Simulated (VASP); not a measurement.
Input of a VASP 6.6.1 run:

INCAR

```
ALGO = Normal
EDIFF = 1E-6
ENCUT = 520
GGA = PE
GGA_COMPAT = False
ISIF = 2
ISMEAR = -1
IVDW = 12
LASPH = True
LCHARG = False
LREAL = Auto
LWAVE = False
NBANDS = 72
NELM = 120
PREC = Accurate
SIGMA = 0.02
```

File KPOINTS:

```
k-points
0
Gamma
  1 1 1
```

Contents of POSCAR:

```
H3C2N
1.0
    8.7876200000      0.0000000000      0.0000000000
    0.0000000000      8.7876200000      0.0000000000
    0.0000000000      0.0000000000      8.7876200000
C N H
12 6 18
Direct
    0.2464603613     -0.0115503401      0.9686012823
    0.3748455213      0.0732735371      0.8947929018
    0.3503906632      0.5894883939      0.5012847620
    0.2271491029      0.6500850060      0.5886349205
    0.8740591878      0.1311390342      0.6015735774
    0.9711389432      0.1708653765      0.7379586282
    0.9093588480      0.8894786074      0.1515996368
    0.7556653565      0.8323300279      0.1454773875
    0.4268163621      0.5274693262      0.0293025870
    0.2715638592      0.5509227755      0.0971480333
    0.7967686359      0.4441817011      0.0332399444
    0.9004030670      0.3583564150      0.1454432486
    0.4658940646      0.1404248249      0.8240684053
    0.1283055025      0.6792282780      0.6764971631
    1.0418065415      0.2409184739      0.8259574265
    0.6392629631      0.7765242466      0.1179158862
    0.1501089032      0.5855851755      0.1405841400
    0.9781146659      0.2804627419      0.2138235381
    0.2492825134     -0.1275316866      0.9134782797
    0.2627218746      0.0076585014      1.0936635858
    0.1515654978      0.0441757837      0.9241296278
    0.3313297571      0.5087611890      0.4104638116
    0.4140142610      0.6903917102      0.4745084562
    0.4206713536      0.5409997246      0.5933574734
    0.9081298463      0.0108334225      0.5509910533
    0.7494975887      0.1446011548      0.6320141290
    0.8978654061      0.2263183888      0.5252047767
    0.9454323241      0.8795100380      0.2682637620
    0.9856821301      0.8102648954      0.0759818927
    0.8973647017      1.0074286326      0.1065134815
    0.4124324903      0.5863362321     -0.0839476445
    0.4853987769      0.5953944299      0.1117367387
    0.4321192769      0.4004952422      0.0081250669
    0.6863064174      0.4556751430      0.0826162260
    0.8274026414      0.5624048377      0.0192657398
    0.7884387354      0.3899576905     -0.0821269013
```

Potentials or basis: VASP PAW PBE potentials, release 64 (C, N, H).

Launch:

```console
$ cat potpaw_PBE.64/C/POTCAR potpaw_PBE.64/N/POTCAR potpaw_PBE.64/H/POTCAR > POTCAR
$ mpirun -np 1 vasp_gam > vasp.out
```

Estimate the band gap on the k mesh.

5.80 eV.

Predict the pressure.

-0.9 GPa.

What does it give for the dispersion energy per atom?

-0.036 eV.

Predict the largest force.

5.828 eV/Å.

Stress tensor (GPa, compression positive):
```
 0.30  0.65  0.56
 0.65 -1.08 -1.00
 0.56 -1.00 -1.77
```

Caveat: the k points lie up to 0.72 Å⁻¹ apart; the atoms stand as in a frame of molecular dynamics.

Timing: the PBE+D3(BJ) single point behind this (36 atoms in its input) took 2.4 min on one MPI rank of Intel Xeon 8481C. The host was shared with other jobs, which can slow a run.
